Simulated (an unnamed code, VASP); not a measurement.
# NbN in VASP and in the unnamed code

```
CELL_PARAMETERS angstrom
0.00000 2.19450 2.19450
2.19450 0.00000 2.19450
2.19450 2.19450 0.00000
ATOMIC_POSITIONS crystal
Nb 0.50000 0.50000 0.50000
N 0.00000 0.00000 0.00000
```

Alike in both runs: task single point; functional PBE; k mesh 14 × 14 × 14; occupations gaussian, width 0.05 eV; collinear spin.

```csv
,VASP,unnamed code
version,VASP 6.6.1,unnamed code
potentials or method,"VASP PAW PBE potentials, release 64 (Nb_sv, N)","scalar-relativistic, plane waves, PAW"
plane-wave cutoff (eV),600,420
valence electrons in the cell,18,18
```

The unnamed code gave:

```
gap on the k mesh at the Fermi level (eV) : none
pressure (GPa)                            : 7.1
net moment per atom (μB)                  : 0.00
```

Task: Estimate VASP's values.

Result: gap on the k mesh at the Fermi level (eV): none; pressure (GPa): 6.4; net moment per atom (μB): 0.00.

A gap of «none» marks a metal or a gap that the smearing closes. The unnamed code's warnings: seeded moment not kept.

Cost of the runs:

- unnamed code: 1.8 s of wall time on 4 threads of an Arm Neoverse V2, started by `dft run input.yaml --threads 4 --pin off --max-ram 9216MiB --backend cpu --events-out ev --progress --plain --runs-dir out`.

Each run was timed once on a shared host, so it is rough. A run may also have computed things that aren't shown. The unnamed code was a development build. These times show the scale of the cost.
